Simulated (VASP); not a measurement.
# Mo12HS23 (a cell with a defect) in VASP: a series of runs

Aim: see how the results for Mo12HS23 (a cell with a defect) move with the level of theory and the settings. Levels: PBE, r2SCAN. Tasks: electric field gradients.

All numbers are computed with VASP 6.6.1; they aren't measurements. Logs are shortened: lines on timing, memory, paths and dates and some standing lists are left out, and cuts for length are marked.

## (1) The cell of the first run

The cell holds a defect, 36 atoms: a = 9.507 Å, b = 6.338 Å, c = 12.324 Å, α = 90.00°, β = 90.00°, γ = 120.00°.

## (2) Electric field gradients, PBE

Input file INCAR:

```
SYSTEM = Mo12HS23
  PREC = Accurate
  ENCUT = 520
  EDIFF = 1E-8
  ISMEAR = -1
  SIGMA = 0.01
  LREAL = Auto
  LASPH = .TRUE.
  NELM = 100
  ALGO = Normal
  ISIF = 2
  LWAVE = .FALSE.
  LCHARG = .FALSE.
  GGA = PE
  LEFG = .TRUE.
  NELECT = 306.0
  NBANDS = 178
  LUSENCCL = .FALSE.
```

Input file KPOINTS:

```
regular mesh
0
G
  3 4 2
  0 0 0
```

Input file POSCAR:

```
Mo12HS23
1.0
    9.5070000000      0.0000000000      0.0000000000
   -3.1690000000      5.4888690092      0.0000000000
    0.0000000000      0.0000000000     12.3240000000
Mo H S
12 1 23
Direct
    0.1111111111      0.3333333334      0.2500000000
    0.1111111111      0.8333333334      0.2500000000
    0.4444444444      0.3333333334      0.2500000000
    0.4444444444      0.8333333334      0.2500000000
    0.7777777778      0.3333333334      0.2500000000
    0.7777777778      0.8333333334      0.2500000000
    0.2222222222      0.1666666666      0.7500000000
    0.2222222222      0.6666666666      0.7500000000
    0.5555555556      0.1666666666      0.7500000000
    0.5555555556      0.6666666666      0.7500000000
    0.8888888889      0.1666666666      0.7500000000
    0.8888888889      0.6666666666      0.7500000000
    0.1111111111      0.3333333334      0.6230000000
    0.1111111111      0.8333333334      0.6230000000
    0.4444444444      0.3333333334      0.6230000000
    0.4444444444      0.8333333334      0.6230000000
    0.7777777778      0.3333333334      0.6230000000
    0.7777777778      0.8333333334      0.6230000000
    0.2222222222      0.1666666666      0.1230000000
    0.2222222222      0.6666666666      0.1230000000
    0.5555555556      0.1666666666      0.1230000000
    0.5555555556      0.6666666666      0.1230000000
    0.8888888889      0.1666666666      0.1230000000
    0.8888888889      0.6666666666      0.1230000000
    0.1111111111      0.3333333334      0.8770000000
    0.1111111111      0.8333333334      0.8770000000
    0.4444444444      0.3333333334      0.8770000000
    0.4444444444      0.8333333334      0.8770000000
    0.7777777778      0.3333333334      0.8770000000
    0.7777777778      0.8333333334      0.8770000000
    0.2222222222      0.1666666666      0.3770000000
    0.2222222222      0.6666666666      0.3770000000
    0.5555555556      0.1666666666      0.3770000000
    0.5555555556      0.6666666666      0.3770000000
    0.8888888889      0.1666666666      0.3770000000
    0.8888888889      0.6666666666      0.3770000000
```

Potentials or basis: VASP PAW PBE potentials, release 64 (Mo_sv, H, S).

Run with:

```bash
> cat potpaw_PBE.64/Mo_sv/POTCAR potpaw_PBE.64/H/POTCAR potpaw_PBE.64/S/POTCAR > POTCAR
> mpirun -np 1 vasp_std > vasp.out
```

OUTCAR:

```text
SYSTEM = Mo12HS23
   PREC = Accurate
   ENCUT = 520
   EDIFF = 1E-8
   ISMEAR = -1
   LREAL = Auto
   LASPH = .TRUE.
   NELM = 100
   ISIF = 2
   GGA = PE
   NELECT = 306.0

 ion  position               nearest neighbor table
   1  0.111  0.333  0.250-  20 2.41  32 2.41  23 2.41  35 2.41  19 2.41  31 2.41   3 3.17   5 3.17
                             4 3.17   6 3.17   2 3.17   2 3.17
   2  0.111  0.833  0.250-  19 2.41  31 2.41  24 2.41  36 2.41  32 2.41  20 2.41   4 3.17   6 3.17
                             3 3.17   5 3.17   1 3.17   1 3.17
   3  0.444  0.333  0.250-  22 2.41  34 2.41  31 2.41  19 2.41  33 2.41  21 2.41   1 3.17   2 3.17
                             4 3.17   4 3.17   6 3.17   5 3.17
   4  0.444  0.833  0.250-  21 2.41  33 2.41  32 2.41  20 2.41  22 2.41  34 2.41   2 3.17   1 3.17
                             3 3.17   3 3.17   5 3.17   6 3.17
   5  0.778  0.333  0.250-  24 2.41  36 2.41  33 2.41  21 2.41  35 2.41  23 2.41   1 3.17   2 3.17
                             6 3.17   6 3.17   4 3.17   3 3.17
   6  0.778  0.833  0.250-  23 2.41  35 2.41  34 2.41  22 2.41  24 2.41  36 2.41   2 3.17   1 3.17
                             5 3.17   5 3.17   3 3.17   4 3.17
   7  0.222  0.167  0.750-  14 2.41  26 2.41  15 2.41  27 2.41  25 2.41  11 3.17  12 3.17   8 3.17
                             8 3.17  10 3.17   9 3.17
   8  0.222  0.667  0.750-  25 2.41  16 2.41  28 2.41  26 2.41  14 2.41  12 3.17  11 3.17   7 3.17
                             7 3.17   9 3.17  10 3.17
   9  0.556  0.167  0.750-  16 2.41  28 2.41  17 2.41  29 2.41  15 2.41  27 2.41  11 3.17  12 3.17
                            10 3.17  10 3.17   8 3.17   7 3.17
  10  0.556  0.667  0.750-  15 2.41  27 2.41  18 2.41  30 2.41  28 2.41  16 2.41  12 3.17  11 3.17
                             9 3.17   9 3.17   7 3.17   8 3.17
  11  0.889  0.167  0.750-  18 2.41  30 2.41  25 2.41  29 2.41  17 2.41   9 3.17   7 3.17  10 3.17
                             8 3.17  12 3.17  12 3.17
  12  0.889  0.667  0.750-  17 2.41  29 2.41  26 2.41  14 2.41  18 2.41  30 2.41  10 3.17   8 3.17
                             9 3.17   7 3.17  11 3.17  11 3.17
  13  0.111  0.333  0.623-
  14  0.111  0.833  0.623-   7 2.41  12 2.41   8 2.41
  15  0.444  0.333  0.623-  10 2.41   7 2.41   9 2.41
  16  0.444  0.833  0.623-   9 2.41   8 2.41  10 2.41
  17  0.778  0.333  0.623-  12 2.41   9 2.41  11 2.41
  18  0.778  0.833  0.623-  11 2.41  10 2.41  12 2.41
  19  0.222  0.167  0.123-   2 2.41   3 2.41   1 2.41
[... 15 lines left out ...]
  35  0.889  0.167  0.377-   6 2.41   1 2.41   5 2.41
  36  0.889  0.667  0.377-   5 2.41   2 2.41   6 2.41

  Warning from LATTYP: Monoclinic adjustment (A1->A3, A2->A1, A3->A2)!
  Warning from LATTYP: Got some problem with cell dimensions!
  Tried to take original basis but could not verify dimensions!
  LATTYP: Found a simple monoclinic cell.
 ALAT       =     6.3380000000
 B/A-ratio  =     1.9444619754
 C/A-ratio  =     1.3228756555
 COS(beta)  =    -0.1889822365

  Lattice vectors:

 A1 = (  -3.1690000000,   5.4888690092,   0.0000000000)
 A2 = (   0.0000000000,   0.0000000000, -12.3240000000)
 A3 = (  -6.3380000000,  -5.4888690092,   0.0000000000)

Analysis of symmetry for initial positions (statically):
=====================================================================
 Subroutine PRICEL returns:
 Original cell was already a primitive cell.

 Routine SETGRP: Setting up the symmetry group for a
 simple monoclinic supercell.

 Subroutine GETGRP returns: Found  1 space group operations
 (whereof  1 operations were pure point group operations)
 out of a pool of  4 trial point group operations.

The static configuration has the point symmetry C_1 .

Analysis of symmetry for dynamics (positions and initial velocities):
=====================================================================
 Subroutine PRICEL returns:
 Original cell was already a primitive cell.

 Routine SETGRP: Setting up the symmetry group for a
 simple monoclinic supercell.

 Subroutine GETGRP returns: Found  1 space group operations
 (whereof  1 operations were pure point group operations)
 out of a pool of  4 trial point group operations.

The dynamic configuration has the point symmetry C_1 .

 Subroutine INISYM returns: Found  1 space group operations
 (whereof  1 operations are pure point group operations),
 and found     1 'primitive' translations

[... 162 lines left out ...]
   NELECT =     306.0000    total number of electrons
   NUPDOWN=      -1.0000    fix difference up-down
   EMIN   =  10.00;   EMAX   =-10.00  energy-range for DOS
   EFERMI =   0.00;   METHOD = LEGACY
   ISMEAR =    -1;   SIGMA  =   0.01  broadening in eV -4-tet -1-fermi 0-gaus
   EFERMI_NEDOS =   21; number of points for ismear=-14 and -15
   IALGO  =     38    algorithm
   IMIX   =      4    mixing-type and parameters
     AMIX     =   0.40;   BMIX     =  1.00
     AMIX_MAG =   1.60;   BMIX_MAG =  1.00
  volume/ion in A,a.u.               =      17.86       120.55
  Fermi-wavevector in a.u.,A,eV,Ry     =   1.278074  2.415209 22.224747  1.633473
  Thomas-Fermi vector in A             =   2.410637
   LORBIT       =      0    0 simple, 1 ext, 2 COOP (PROOUT), +10 PAW based schemes
   GGA     = PE    functional components
   LHFCALC =     F    Hartree Fock is set to
   AEXX    =    0.0000 exact exchange contribution
   IVDW    =     0    specifies the selected vdW correction
   LEPSILON=     F    determine dielectric tensor
   LRPA    =     F    only Hartree local field effects (RPA)
 non-spin polarized calculation
  energy-cutoff  :      520.00
  volume of cell :      643.10
 maximum number of plane-waves:     17358
   NGX = 35   NGY = 23   NGZ = 45

 number of electron     305.9999981 magnetization

 Free energy of the ion-electron system (eV)
  ---------------------------------------------------
  ext. energy  EPLUGINS =         0.00000000
  ---------------------------------------------------
  free energy    TOTEN  =      -265.22309785 eV

  energy without entropy =     -265.22147892  energy(sigma->0) =     -265.22228839

 E-fermi :   7.0894     XC(G=0): -10.6802

 val. band max:        7.0783600992   @ k =   0.0000   0.5000   0.5000
 cond. band min:       7.0907661528   @ k =   0.0000   0.0000   0.5000
 fundamental gap:      0.0124060536
 Fermi energy:         7.0893629258

 k-point     1 :       0.0000    0.0000    0.0000
  band No.  band energies     occupation
      1     -54.6886      2.00000
      2     -54.6661      2.00000
      3     -54.6508      2.00000
      4     -54.5772      2.00000
      5     -54.5522      2.00000
      6     -54.5189      2.00000
[... 2341 lines left out ...]
    164       8.8062      0.00000
    165       8.8311      0.00000
 [bands above 165 left out]

------------------------ aborting loop because EDIFF is reached ----------------------------------------

  FORCE on cell =-STRESS in cart. coord.  units (eV):
  Direction    XX          YY          ZZ          XY          YZ          ZX
  --------------------------------------------------------------------------------------
  -------------------------------------------------------------------------------------
  Total      -11.1653832    -11.4214376    -10.0273118      0.1108314     -0.0775051     -0.0501825
  in kB      -27.8167356    -28.4546535    -24.9814161      0.2761183     -0.1930914     -0.1250216
  external PRESSURE =     -27.0842684 kB  Pullay stress =       0.0000000 kB

 VOLUME and BASIS-vectors are now :
 -----------------------------------------------------------------------------
  energy-cutoff  :      520.00
  volume of cell :      643.10
      direct lattice vectors                 reciprocal lattice vectors
     9.507000000  0.000000000  0.000000000     0.105185653  0.060728965 -0.000000000
    -3.169000000  5.488869009  0.000000000     0.000000000  0.182186895  0.000000000
     0.000000000  0.000000000 12.324000000     0.000000000 -0.000000000  0.081142486

 POSITION                                       TOTAL-FORCE (eV/Angst)
 -----------------------------------------------------------------------------------
     -0.00000      1.82962      3.08100        -0.005696     -0.003973     -0.010877
     -1.58450      4.57406      3.08100         0.005394      0.003993      0.005092
      3.16900      1.82962      3.08100        -0.004684     -0.002264      0.019572
      1.58450      4.57406      3.08100        -0.004650     -0.003867      0.021321
      6.33800      1.82962      3.08100         0.006917     -0.001979      0.019690
      4.75350      4.57406      3.08100        -0.004123      0.004619      0.019203
[... 28 lines left out ...]
      7.92250      0.91481      4.64615         0.018787      0.013432     -0.099586
      6.33800      3.65925      4.64615         0.009630      0.002210     -0.103661
 -----------------------------------------------------------------------------------
    total drift:                               -0.000002     -0.000002      0.003936

  FREE ENERGIE OF THE ION-ELECTRON SYSTEM (eV)
  ---------------------------------------------------
  free  energy   TOTEN  =      -265.2230978546 eV

  energy  without entropy=     -265.2214789165  energy(sigma->0) =     -265.22228839

 Electric field gradients (V/A^2)
---------------------------------------------------------------------
 ion       V_xx      V_yy      V_zz      V_xy      V_xz      V_yz
---------------------------------------------------------------------
   1      38.007    37.947   -75.954     0.031     0.039    -0.007
   2      37.706    38.043   -75.750    -0.215     0.002     0.033
   3      37.842    37.605   -75.447    -0.173     0.588    -0.087
   4      37.483    37.897   -75.380     0.041     0.146     0.539
   5      37.688    37.802   -75.490     0.073    -0.688    -0.095
   6      37.827    37.652   -75.479     0.052    -0.179    -0.420
[... 28 lines left out ...]
  35      25.317    25.732   -51.049    -0.328    -0.578    -0.379
  36      23.500    23.603   -47.102    -0.150    -0.175    -0.053
---------------------------------------------------------------------

 Electric field gradients after diagonalization (V/A^2)
 (convention: |V_zz| > |V_xx| > |V_yy|)
----------------------------------------------------------------------
 ion       V_xx      V_yy      V_zz     asymmetry (V_yy - V_xx)/ V_zz
----------------------------------------------------------------------
   1      38.020    37.934   -75.954       0.001
   2      38.148    37.602   -75.750       0.007
   3      37.936    37.514   -75.450       0.006
   4      37.903    37.479   -75.383       0.006
   5      37.839    37.655   -75.494       0.002
   6      37.842    37.638   -75.481       0.003
[... 28 lines left out ...]
  35      25.912    25.143   -51.055       0.015
  36      23.710    23.393   -47.103       0.007
----------------------------------------------------------------------

           NMR quadrupolar parameters

 Cq : quadrupolar parameter    Cq=e*Q*V_zz/h
 eta: asymmetry parameters     (V_yy - V_xx)/ V_zz
 Q  : nuclear electric quadrupole moment in mb (millibarn)
----------------------------------------------------------------------
 ion       Cq(MHz)       eta       Q (mb)
----------------------------------------------------------------------
   1      -0.184       0.001       1.000
   2      -0.183       0.007       1.000
   3      -0.182       0.006       1.000
   4      -0.182       0.006       1.000
   5      -0.183       0.002       1.000
   6      -0.183       0.003       1.000
[... 28 lines left out ...]
  35      -0.123       0.015       1.000
  36      -0.114       0.007       1.000
----------------------------------------------------------------------
```

Run time: 10 min. Hardware: 1 × NVIDIA H100 80GB with 1 thread of AMD EPYC 7R13 (Zen 3), shared host; peak memory 2.2 GiB.

What came out:

```yaml
Free_energy: -265.2231 eV
Largest_force: 1.712 eV/Å
Largest_electric_field_gradient_by_atom: Mo -76.0, -75.8, -75.5, -75.4, -111.3, -111.9, -78.0, -85.4, -91.0 (each value once); H -0.4; S -38.4, -45.7, -45.0, -45.8, -46.1, -49.1, -49.2, -49.0, -66.5, -60.3, -59.4, -59.2, -58.5, -50.7, -47.5, -47.6, -51.1, -47.1 (each value once) V/Å²
```

Forces in eV/Å, atoms in the order of the input:
```
Mo  -0.006 -0.004 -0.011
Mo   0.005  0.004  0.005
Mo  -0.005 -0.002  0.020
Mo  -0.005 -0.004  0.021
Mo   0.007 -0.002  0.020
Mo  -0.004  0.005  0.019
Mo  -0.378  0.407 -0.435
Mo   0.138 -0.567 -0.449
Mo   0.026  0.051 -0.287
Mo  -0.364 -0.215 -0.219
Mo   0.330  0.248 -0.319
Mo   0.323  0.141 -0.202
H   -0.007  0.002  1.712
S   -0.021 -0.009  0.170
S   -0.272  0.027  0.125
S   -0.115 -0.247  0.116
S    0.276 -0.008  0.121
S    0.120  0.229  0.092
S    0.002 -0.001  0.114
S    0.000  0.002  0.113
S    0.000 -0.001  0.113
S    0.004  0.003  0.115
S    0.000  0.000  0.114
S   -0.003 -0.002  0.118
S    0.017  0.012 -0.531
S    0.303  0.177 -0.016
S   -0.179 -0.248  0.021
S   -0.269 -0.023  0.014
S    0.153 -0.222 -0.012
S   -0.082  0.245 -0.044
S   -0.017  0.009 -0.093
S   -0.004 -0.021 -0.094
S   -0.001  0.000 -0.112
S   -0.004 -0.002 -0.115
S    0.019  0.013 -0.100
S    0.010  0.002 -0.104
```

Levels at points of the mesh, in eV from the Fermi level:
| k point | band 149 | band 150 | band 151 | band 152 | band 153 | band 154 | band 155 | band 156 | band 157 | band 158 |
| --- | --- | --- | --- | --- | --- | --- | --- | --- | --- | --- |
| (0.00, 0.00, 0.00) | -1.01 | -0.94 | -0.77 | -0.77 | 0.05 | 0.10 | 0.40 | 1.31 | 1.40 | 1.43 |
| (0.00, 0.50, 0.00) | -1.04 | -1.04 | -1.03 | -0.48 | -0.47 | -0.01 | 0.33 | 1.12 | 1.17 | 1.21 |
| (0.00, 0.00, 0.50) | -0.94 | -0.77 | -0.77 | -0.41 | 0.00 | 0.05 | 0.39 | 1.33 | 1.44 | 1.46 |
| (0.00, 0.50, 0.50) | -1.03 | -1.02 | -1.01 | -0.49 | -0.48 | -0.01 | 0.34 | 1.13 | 1.22 | 1.32 |

Electric field gradients, principal values (V/Å²):
```
 atom   least   middle  greatest (by size)
 1 Mo  37.934   38.020             -75.954
 2 Mo  37.602   38.148             -75.750
 3 Mo  37.514   37.936             -75.450
 4 Mo  37.479   37.903             -75.383
 5 Mo  37.655   37.839             -75.494
 6 Mo  37.638   37.842             -75.481
 7 Mo   9.826  101.453            -111.278
 8 Mo   9.994  101.893            -111.887
 9 Mo  36.059   41.934             -77.992
10 Mo  42.001   43.447             -85.449
11 Mo  13.753   97.544            -111.297
12 Mo  44.086   46.920             -91.005
 13 H   0.134    0.265              -0.399
 14 S  10.200   28.248             -38.448
 15 S  15.265   30.388             -45.653
 16 S  17.105   27.889             -44.993
 17 S  17.206   28.559             -45.765
 18 S  16.973   29.098             -46.072
 19 S  24.507   24.637             -49.144
 20 S  24.497   24.623             -49.121
 21 S  24.515   24.637             -49.152
 22 S  24.418   24.733             -49.151
 23 S  24.573   24.600             -49.172
 24 S  24.457   24.518             -48.975
 25 S  22.226   23.497             -45.723
 26 S  17.140   49.374             -66.514
 27 S  14.328   46.016             -60.343
 28 S  13.819   45.585             -59.404
 29 S  14.264   44.916             -59.180
 30 S  15.459   43.068             -58.527
 31 S  24.990   25.691             -50.681
 32 S  24.964   25.704             -50.668
 33 S  23.748   23.800             -47.549
 34 S  23.645   23.985             -47.630
 35 S  25.143   25.912             -51.055
 36 S  23.393   23.710             -47.103
```

Caveat: the cell carries a net charge on a neutralising background, which shifts energy and pressure; the cell is charged against a uniform background, so pressure and absolute levels hang on convention; without QUAD_EFG the Cq values of the log hold for a quadrupole moment of 1 mb, not for the nuclei.

(Part 1 of 3 ends here.)
